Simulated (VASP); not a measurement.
## CdTeHCl: single point with PBE+D3(BJ)

CdTeHCl, a slab with vacuum:

```
Cd Te Cl H
1.0
     4.67955    0.00000    0.00000
    -2.33977    4.05261    0.00000
     0.00000    0.00000   18.52995
Cd Te Cl H
1 1 1 1
Direct
  0.33333 0.66667 0.24447
  0.66667 0.33333 0.21587
  0.26921 0.63460 0.35672
  0.73079 0.36540 0.35672
```

| Item | Value |
| --- | --- |
| Program | VASP 6.6.1 |
| Task | single point |
| Functional | PBE |
| Dispersion | D3(BJ) |
| Potentials or basis | VASP PAW PBE potentials, release 64 (Cd, Te, Cl, H) |
| Cutoff | 400 eV |
| k mesh | 6 × 6 × 1 |
| Occupations | gaussian, width 0.05 eV |
| Spin | no spin polarisation |

```json
{
 "Largest force": "6.846 eV/Å",
 "Band gap on the k mesh": "0.99 eV",
 "Dispersion energy per atom": "-0.147 eV"
}
```

Forces on the atoms (eV/Å):
```
Cd   0.645  0.373 -5.568
Te  -0.102 -0.059  0.626
Cl  -1.166 -0.673  6.713
H    0.623  0.359 -1.770
```

Levels at points of the mesh, in eV from the valence-band top:
```
           k point  band 11  band 12  band 13  band 14  band 15  band 16
(0.00, 0.00, 0.00)    -1.35    -0.09     0.00     0.99     2.04     4.91
(0.50, 0.00, 0.00)    -1.59    -0.80    -0.49     1.44     3.18     5.57
(0.00, 0.50, 0.00)    -1.86    -1.00    -0.53     1.22     3.29     5.45
```

Wall time 4 min on 1 thread of Intel Xeon 8481C, on a shared host, peak memory 0.41 GiB.

Caveat: spin-orbit coupling is left out, which moves the levels of the heavy elements.
